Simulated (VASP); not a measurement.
# Si12N16O (a cell with a defect) in VASP: further runs, part 2 of 2

VASP 6.6.1. Earlier steps stand in the parts before.

## (3) Single point, PBE

INCAR

```
SYSTEM = Si12N16O
PREC     = Accurate       ! precision mode
ENCUT    = 520            ! plane-wave cutoff, eV
EDIFF    = 1E-6           ! SCF threshold, eV
ISMEAR   = -1             ! smearing method
SIGMA    = 0.01           ! smearing width, eV
LREAL    = Auto         
LASPH    = .True.         ! aspherical terms in the spheres
NELM     = 120            ! most SCF steps
ALGO     = Normal         ! electronic algorithm
ISIF     = 2              ! what is computed and relaxed
LWAVE    = .False.        ! write WAVECAR
LCHARG   = .False.        ! write CHGCAR
GGA      = PE             ! functional
NBANDS   = 87             ! bands
NELECT   = 136.0        
GGA_COMPAT= .False.      
ISYM     = -1
```

KPOINTS

```
explicit points
1
Reciprocal
  0.25000000   0.25000000   0.25000000 1
```

POSCAR

```
Si12N16O
1.0
    7.6633883341      0.0000000029      0.0000000000
   -3.8316941696      6.6366889750      0.0000000000
    0.0000000000      0.0000000000      5.8522780000
Si N O
12 16 1
Direct
    0.2368674535      0.8352000624      0.3825350521
    0.4194835260      0.2457029172      0.1287077863
    0.8524931392      0.6448681931      0.0973933783
    0.1727948366      0.4080635752      0.3734096618
    0.5907847845      0.7685094769      0.3745228370
    0.7621860791      0.1838037456      0.1245891138
    0.1954673888      0.8412289687      0.8935914874
    0.3996437015      0.2343826348      0.6286651612
    0.8222973874      0.5835735818      0.6112681066
    0.1712215400      0.4208953043      0.8754457833
    0.5841681497      0.7714866664      0.8749877213
    0.7675082210      0.1741254329      0.6238543850
    0.3310225034      0.6692523972      0.3835438765
    0.6776510153      0.3553635858      0.1255361290
    0.9723699544      0.6738834754      0.3680423683
    0.3463856559      0.9877999197      0.1432791126
    0.6466969540      0.6894167929      0.1235790147
    0.3318965173      0.3076511009      0.3764673814
    0.0291263302      0.3312219053      0.1267277309
    0.7043143753      0.0314322190      0.3740755130
    0.3277542907      0.6800019567      0.8760380863
    0.6564538550      0.3245539938      0.6131974605
    0.9645598655      0.6045909962      0.8441090434
    0.2887519235      0.9750885944      0.6335614224
    0.6697816290      0.7001612244      0.6253500628
    0.3318838975      0.3108024791      0.8787573711
    0.0302369658      0.3227170087      0.6208223485
    0.7017049854      0.0352790079      0.8741471253
    0.0148168898     -0.1044401111      0.0076824185
```

Potentials or basis: VASP PAW PBE potentials, release 64 (Si, N, O).

The run is started by

```
cat potpaw_PBE.64/Si/POTCAR potpaw_PBE.64/N/POTCAR potpaw_PBE.64/O/POTCAR > POTCAR
mpirun -np 1 vasp_std > vasp.out
```

OUTCAR:

```text
SYSTEM = Si12N16O
   PREC = Accurate
   ENCUT = 520
   EDIFF = 1E-6
   ISMEAR = -1
   LREAL = Auto
   LASPH = .True.
   NELM = 120
   ISIF = 2
   GGA = PE
   NELECT = 136.0
   ISYM = -1

 ion  position               nearest neighbor table
   1  0.237  0.835  0.383-  24 1.74  16 1.75  13 1.75  15 1.77   7 2.88   5 3.00   7 3.01   8 3.03
                             3 3.05   4 3.06   9 3.08   2 3.11
   2  0.419  0.246  0.129-  14 1.72  18 1.76  16 1.77  26 1.78   6 2.89   8 2.93   8 2.93   7 3.02
                             4 3.09   1 3.11
   3  0.852  0.645  0.097-  29 1.77  17 1.78  15 1.79  23 1.82  14 1.94   7 2.58   9 2.87  11 2.98
                             9 3.03   1 3.05   5 3.07
   4  0.173  0.408  0.373-  19 1.73  27 1.73  18 1.74  13 1.75  10 2.92  10 2.94   5 3.01   8 3.06
                             1 3.06  12 3.07   2 3.09   6 3.09
   5  0.591  0.769  0.375-  17 1.72  13 1.74  20 1.75  25 1.76  11 2.92  11 2.93   1 3.00   4 3.01
                            12 3.07   3 3.07   9 3.10   6 3.13
   6  0.762  0.184  0.125-  14 1.73  28 1.77  19 1.77  20 1.78   2 2.89  12 2.92  12 2.93  10 3.09
                             4 3.09  11 3.11   5 3.13
   7  0.195  0.841  0.894-  29 1.76  24 1.77  23 1.82  16 1.85  21 1.95   3 2.58   1 2.88   1 3.01
                             2 3.02   9 3.03   8 3.04  10 3.13
   8  0.400  0.234  0.629-  24 1.73  22 1.73  18 1.75  26 1.75   2 2.93   2 2.93   9 3.00   1 3.03
                             7 3.04   4 3.06  12 3.08  10 3.11
   9  0.822  0.584  0.611-  23 1.70  15 1.74  22 1.74  25 1.79   3 2.87  12 2.95   8 3.00   7 3.03
                             3 3.03   1 3.08   5 3.10
  10  0.171  0.421  0.875-  21 1.73  19 1.75  27 1.77  26 1.81   4 2.92   4 2.94  11 2.95  12 3.08
                             6 3.09   8 3.11   7 3.13
  11  0.584  0.771  0.875-  21 1.72  17 1.74  28 1.75  25 1.80   5 2.92   5 2.93  10 2.95   3 2.98
                            12 3.05   6 3.11
  12  0.768  0.174  0.624-  28 1.73  20 1.74  22 1.74  27 1.75   6 2.92   6 2.93   9 2.95  11 3.05
                             5 3.07   4 3.07   8 3.08  10 3.08
  13  0.331  0.669  0.384-   5 1.74   4 1.75   1 1.75
  14  0.678  0.355  0.126-   2 1.72   6 1.73   3 1.94
  15  0.972  0.674  0.368-   9 1.74   1 1.77   3 1.79
  16  0.346  0.988  0.143-   1 1.75   2 1.77   7 1.85
  17  0.647  0.689  0.124-   5 1.72  11 1.74   3 1.78
  18  0.332  0.308  0.376-   4 1.74   8 1.75   2 1.76
[... 8 lines left out ...]
  27  0.030  0.323  0.621-   4 1.73  12 1.75  10 1.77
  28  0.702  0.035  0.874-  12 1.73  11 1.75   6 1.77
  29  0.015  0.896  0.008-   7 1.76   3 1.77

IMPORTANT INFORMATION: All symmetrisations will be switched off!
NOSYMM: (Re-)initialisation of all symmetry stuff for point group C_1.

----------------------------------------------------------------------------------------

                                     Primitive cell

  volume of cell :     297.6441

  direct lattice vectors                    reciprocal lattice vectors
     7.663388334  0.000000003  0.000000000     0.130490581  0.075338772  0.000000000
    -3.831694170  6.636688975  0.000000000    -0.000000000  0.150677545  0.000000000
     0.000000000  0.000000000  5.852278000     0.000000000  0.000000000  0.170873632

  length of vectors
     7.663388334  7.663388334  5.852278000     0.150677545  0.150677545  0.170873632

  position of ions in fractional coordinates (direct lattice)
     0.236867453  0.835200062  0.382535052
     0.419483526  0.245702917  0.128707786
     0.852493139  0.644868193  0.097393378
     0.172794837  0.408063575  0.373409662
     0.590784785  0.768509477  0.374522837
     0.762186079  0.183803746  0.124589114
[... 21 lines left out ...]
     0.701704985  0.035279008  0.874147125
     0.014816890  0.895559889  0.007682419

  ion indices of the primitive-cell ions
   primitive index   ion index
                 1           1
                 2           2
                 3           3
                 4           4
                 5           5
                 6           6
[... 21 lines left out ...]
                28          28
                29          29

----------------------------------------------------------------------------------------

 KPOINTS: explicit points

Read explicit list of k-points.

 Found      1 k-points:

 Following reciprocal coordinates:
            Coordinates               Weight
  0.250000  0.250000  0.250000      1.000000
   k-points           NKPTS =      1   k-points in BZ     NKDIM =      1   number of bands    NBANDS=     87
   number of dos      NEDOS =    301   number of ions     NIONS =     29
   total plane-waves  NPLWV = 172800
   dimension x,y,z NGX =    60 NGY =   60 NGZ =   48
   dimension x,y,z NGXF=   120 NGYF=  120 NGZF=   96
   ions per type =              12  16   1
   NGX,Y,Z   is equivalent  to a cutoff of  13.02, 13.02, 13.64 a.u.
   NGXF,Y,Z  is equivalent  to a cutoff of  26.03, 26.03, 27.27 a.u.
 SYSTEM =  Si12N16O
   PREC   = accura    normal or accurate (medium, high low for compatibility)
   ISTART =      0    job   : 0-new  1-cont  2-samecut
   ICHARG =      2    charge: 1-file 2-atom 10-const
   ISPIN  =      1    spin polarized calculation?
   LNONCOLLINEAR =      F non collinear calculations
   LSORBIT =      F    spin-orbit coupling
   LASPH  =      T    aspherical Exc in radial PAW
   ENCUT  =  520.0 eV  38.22 Ry    6.18 a.u.  14.25 14.25 10.88*2*pi/ulx,y,z
   NELM   =    120;   NELMIN=  2; NELMDL= -5     # of ELM steps
   EDIFF  = 0.1E-05   stopping-criterion for ELM
   LREAL  =      T    real-space projection
   EDIFFG = 0.1E-04   stopping-criterion for IOM
   NSW    =      0    number of steps for IOM
   IBRION =     -1    ionic relax: 0-MD 1-quasi-New 2-CG
   NFREE  =      0    steps in history (QN), initial steepest desc. (CG)
   ISIF   =      2    stress and relaxation
   ISYM   =     -1    0-nonsym 1-usesym 2-fastsym
   POTIM  = 0.5000    time-step for ionic-motion
   TEBEG  =    0.0;   TEEND  =   0.0 temperature during run
   PSTRESS=    0.0 pullay stress
   NELECT =     136.0000    total number of electrons
   NUPDOWN=      -1.0000    fix difference up-down
   EMIN   =  10.00;   EMAX   =-10.00  energy-range for DOS
   EFERMI =   0.00;   METHOD = LEGACY
   ISMEAR =    -1;   SIGMA  =   0.01  broadening in eV -4-tet -1-fermi 0-gaus
   EFERMI_NEDOS =   21; number of points for ismear=-14 and -15
   IALGO  =     38    algorithm
   IMIX   =      4    mixing-type and parameters
     AMIX     =   0.40;   BMIX     =  1.00
     AMIX_MAG =   1.60;   BMIX_MAG =  1.00
  volume/ion in A,a.u.               =      10.26        69.26
  Fermi-wavevector in a.u.,A,eV,Ry     =   1.260923  2.382800 21.632283  1.589928
  Thomas-Fermi vector in A             =   2.394409
   LORBIT       =      0    0 simple, 1 ext, 2 COOP (PROOUT), +10 PAW based schemes
   GGA     = PE    functional components
   LHFCALC =     F    Hartree Fock is set to
   AEXX    =    0.0000 exact exchange contribution
   IVDW    =     0    specifies the selected vdW correction
   LEPSILON=     F    determine dielectric tensor
   LRPA    =     F    only Hartree local field effects (RPA)
 non-spin polarized calculation
  energy-cutoff  :      520.00
  volume of cell :      297.64
 maximum number of plane-waves:      8005
 NGX is ok and might be reduce to    56
   NGX = 29   NGY = 29   NGZ = 21

 number of electron     135.9999996 magnetization

 Free energy of the ion-electron system (eV)
  ---------------------------------------------------
  ext. energy  EPLUGINS =         0.00000000
  ---------------------------------------------------
  free energy    TOTEN  =      -217.05936139 eV

  energy without entropy =     -217.05936139  energy(sigma->0) =     -217.05936139

 E-fermi :   7.5388     XC(G=0): -11.0215

 val. band max:        7.2207228109   @ k =   0.2500   0.2500   0.2500
 cond. band min:      11.1676219746   @ k =   0.2500   0.2500   0.2500
 fundamental gap:      3.9468991637
 Fermi energy:         7.5387717048

 k-point     1 :       0.2500    0.2500    0.2500
  band No.  band energies     occupation
      1     -11.5973      2.00000
      2     -10.7567      2.00000
      3     -10.4036      2.00000
      4      -9.8486      2.00000
      5      -9.5226      2.00000
      6      -9.1895      2.00000
[... 72 lines left out ...]
     79      13.0791      0.00000
     80      13.2283      0.00000
 [bands above 80 left out]

------------------------ aborting loop because EDIFF is reached ----------------------------------------

  FORCE on cell =-STRESS in cart. coord.  units (eV):
  Direction    XX          YY          ZZ          XY          YZ          ZX
  --------------------------------------------------------------------------------------
  -------------------------------------------------------------------------------------
  Total       21.9103611     22.1670113     21.8237436      5.6322533      2.1732074      2.1725950
  in kB      117.9404745    119.3219874    117.4742242     30.3176482     11.6980782     11.6947816
  external PRESSURE =     118.2455620 kB  Pullay stress =       0.0000000 kB

 VOLUME and BASIS-vectors are now :
 -----------------------------------------------------------------------------
  energy-cutoff  :      520.00
  volume of cell :      297.64
      direct lattice vectors                 reciprocal lattice vectors
     7.663388334  0.000000003  0.000000000     0.130490581  0.075338772  0.000000000
    -3.831694170  6.636688975  0.000000000    -0.000000000  0.150677545  0.000000000
     0.000000000  0.000000000  5.852278000     0.000000000  0.000000000  0.170873632

 POSITION                                       TOTAL-FORCE (eV/Angst)
 -----------------------------------------------------------------------------------
     -1.38502      5.54296      2.23870         0.003612     -0.013295      0.008479
      2.27321      1.63065      0.75323        -0.022614     -0.000494      0.001567
      4.06205      4.27979      0.56997        -0.024252     -0.062041      0.030863
     -0.23938      2.70819      2.18530         0.005401     -0.002551      0.000909
      1.58272      5.10036      2.19181        -0.004766      0.007982     -0.002277
      5.13665      1.21985      0.72913         0.032026     -0.010926      0.000605
[... 21 lines left out ...]
      5.24226      0.23414      5.11575         0.001759     -0.003504     -0.003430
     -3.31796      5.94355      0.04496        -0.034167      0.057917      0.003557
 -----------------------------------------------------------------------------------
    total drift:                               -0.002589     -0.014648     -0.004819

  FREE ENERGIE OF THE ION-ELECTRON SYSTEM (eV)
  ---------------------------------------------------
  free  energy   TOTEN  =      -217.0593613933 eV

  energy  without entropy=     -217.0593613933  energy(sigma->0) =     -217.05936139
```

It took 2.4 min on 1 thread of AMD EPYC, shared host; peak memory 0.37 GiB.

Results:

```yaml
Free_energy: -217.0594 eV
Largest_force: 0.082 eV/Å
```

Forces on the atoms (eV/Å):
```
Si   0.004 -0.013  0.008
Si  -0.023  0.000  0.002
Si  -0.024 -0.062  0.031
Si   0.005 -0.003  0.001
Si  -0.005  0.008 -0.002
Si   0.032 -0.011  0.001
Si   0.071 -0.005 -0.041
Si   0.003 -0.003 -0.005
Si  -0.008 -0.007 -0.014
Si  -0.005 -0.013  0.000
Si   0.007  0.014  0.001
Si   0.005  0.001 -0.001
N   -0.003 -0.003  0.000
N   -0.003  0.009  0.000
N   -0.003  0.007  0.002
N   -0.014  0.005  0.003
N    0.011  0.003 -0.002
N   -0.002  0.002  0.003
N    0.001  0.003  0.000
N    0.000 -0.007  0.004
N   -0.008  0.001  0.000
N   -0.005  0.003  0.003
N   -0.002  0.012  0.011
N   -0.002  0.000 -0.003
N    0.002 -0.002 -0.003
N   -0.001 -0.001  0.001
N   -0.002  0.006  0.001
N    0.002 -0.004 -0.003
O   -0.034  0.058  0.004
```

Caveat: the cell carries a net charge on a neutralising background, which shifts energy and pressure; the cell is charged against a uniform background, so pressure and absolute levels hang on convention.

## (4) Single point, PBE

INCAR is that of step 3.

KPOINTS is that of step 3.

POSCAR

```
Si12N16O
1.0
    7.6633883341      0.0000000029      0.0000000000
   -3.8316941696      6.6366889750      0.0000000000
    0.0000000000      0.0000000000      5.8522780000
Si N O
12 16 1
Direct
    0.2368674506      0.8352000612      0.3825350489
    0.4194835262      0.2457029150      0.1287077944
    0.8524931300      0.6448681869      0.0973933722
    0.1727948450      0.4080635695      0.3734096686
    0.5907847868      0.7685094830      0.3745228409
    0.7621860897      0.1838037527      0.1245891184
    0.1954673923      0.8412289668      0.8935914740
    0.3996437103      0.2343826411      0.6286651690
    0.8222973898      0.5835735831      0.6112681117
    0.1712215410      0.4208953083      0.8754457884
    0.5841681495      0.7714866674      0.8749877275
    0.7675082235      0.1741254366      0.6238543859
    0.3310225049      0.6692524004      0.3835438747
    0.6776510142      0.3553635811      0.1255361320
    0.9723699482      0.6738834867      0.3680423639
    0.3463856309      0.9877999114      0.1432791080
    0.6466969573      0.6894168055      0.1235790190
    0.3318965184      0.3076510907      0.3764673946
    0.0291263351      0.3312219030      0.1267277359
    0.7043143702      0.0314322249      0.3740755153
    0.3277542920      0.6800019641      0.8760380971
    0.6564538654      0.3245539989      0.6131974605
    0.9645598723      0.6045909752      0.8441090375
    0.2887519362      0.9750885963      0.6335614203
    0.6697816170      0.7001612166      0.6253500656
    0.3318839077      0.3108024896      0.8787573812
    0.0302369662      0.3227170040      0.6208223524
    0.7017049785      0.0352790093      0.8741471289
    0.0148168665     -0.1044401235      0.0076823524
```

The run is started by

```
cat potpaw_PBE.64/Si/POTCAR potpaw_PBE.64/N/POTCAR potpaw_PBE.64/O/POTCAR > POTCAR
mpirun -np 1 vasp_std > vasp.out
```

Wall time 2.7 min (1 thread of AMD EPYC, shared host); peak memory 0.37 GiB.

It converged, with:

```
Free energy   : -217.0594 eV
Largest force : 0.082 eV/Å
```

Forces on the atoms (eV/Å):
```
Si   0.004 -0.013  0.008
Si  -0.023  0.000  0.002
Si  -0.024 -0.062  0.031
Si   0.005 -0.003  0.001
Si  -0.005  0.008 -0.002
Si   0.032 -0.011  0.001
Si   0.071 -0.005 -0.041
Si   0.003 -0.003 -0.005
Si  -0.008 -0.007 -0.014
Si  -0.005 -0.013  0.000
Si   0.007  0.014  0.001
Si   0.005  0.001 -0.001
N   -0.003 -0.003  0.000
N   -0.003  0.009  0.000
N   -0.003  0.007  0.002
N   -0.014  0.005  0.003
N    0.011  0.003 -0.002
N   -0.002  0.002  0.003
N    0.001  0.003  0.000
N    0.000 -0.007  0.004
N   -0.008  0.001  0.000
N   -0.005  0.003  0.003
N   -0.002  0.012  0.011
N   -0.002  0.000 -0.003
N    0.002 -0.002 -0.003
N   -0.001 -0.001  0.001
N   -0.002  0.006  0.001
N    0.002 -0.004 -0.003
O   -0.034  0.058  0.004
```

Levels at points of the mesh, in eV from the Fermi level:
```tsv
k point	band 64	band 65	band 66	band 67	band 68	band 69	band 70	band 71	band 72	band 73
(0.25, 0.25, 0.25)	-1.63	-1.31	-1.23	-0.85	-0.32	3.63	4.07	4.33	4.54	4.64
```

Caveat: the cell carries a net charge on a neutralising background, which shifts energy and pressure; the cell is charged against a uniform background, so pressure and absolute levels hang on convention.
